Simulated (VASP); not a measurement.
Write the native input for VASP 6.6.1 that does the following.

```yaml
Task: relaxation of cell and atoms
Functional: PBE
Potentials_or_basis: VASP PAW PBE potentials, release 64 (Bi_d, Te, O)
Cutoff: 600 eV
k_mesh: 6 × 6 × 2
Occupations: gaussian, width 0.1 eV
Spin: no spin polarisation
Dipole_correction: no
Further_INCAR_settings: ALGO = Normal; EDIFF = 1e-06; IBRION = 2; EDIFFG = -0.04; NSW = 90; ISIF = 3
```

The structure of Bi2TeO3 lies in POSCAR:

```
Bi2TeO3
1.0
    4.0357366200      0.0000000000      0.0000000000
   -2.0178683100      3.4950504400      0.0000000000
    0.0000000000      0.0000000000      8.9652068100
Bi Te O
2 1 3
Direct
    0.0000000000      0.0000000000      0.1663628100
    0.0000000000      0.0000000000      0.8336371900
    0.0000000000      0.0000000000      0.5000000000
    0.3623560000      0.0000000000      0.0000000000
    0.0000000000      0.3623560000      0.0000000000
    0.6376440000      0.6376440000      0.0000000000
```

The cell was generated, and may not be a known phase.

These files were run (other wordings do the same):

INCAR

```
  PREC = Accurate
  ENCUT = 600
  EDIFF = 1E-6
  ISMEAR = 0
  SIGMA = 0.1
  LREAL = False
  LASPH = True
  NELM = 100
  ALGO = Normal
  ISIF = 3
  LWAVE = False
  LCHARG = False
  GGA = PE
  IBRION = 2
  NSW = 90
  EDIFFG = -0.04
```

KPOINTS

```
Automatic mesh
0
Gamma
  6 6 2
```

Potentials or basis: VASP PAW PBE potentials, release 64 (Bi_d, Te, O).

Command:

```sh
$ cat potpaw_PBE.64/Bi_d/POTCAR potpaw_PBE.64/Te/POTCAR potpaw_PBE.64/O/POTCAR > POTCAR
$ mpirun -np 1 vasp_std > vasp.out
```

It gave:

The relaxed volume is 32.49 Å³/atom and the relaxed cell is a = 5.099 Å, b = 5.099 Å, c = 8.658 Å, α = 90.00°, β = 90.00°, γ = 120.00°. The space group after relaxing (to 0.1 Å) is P-62m (No. 189), the energy gained by relaxing is 606.6 meV/atom and the ionic steps are 19. The pressure after relaxing is -0.1 GPa. The largest force after relaxing is 0.040 eV/Å and the band gap on the k mesh is 0.55 eV.

Caveat: the volume moved by over 15 % at a fixed basis, so the end points are rough; spin-orbit coupling is left out, which moves the levels of the heavy elements.

Run time: 19 min on 1 thread of Oxide Virtual Turin-like Processor, on a shared host, peak memory 0.27 GiB.
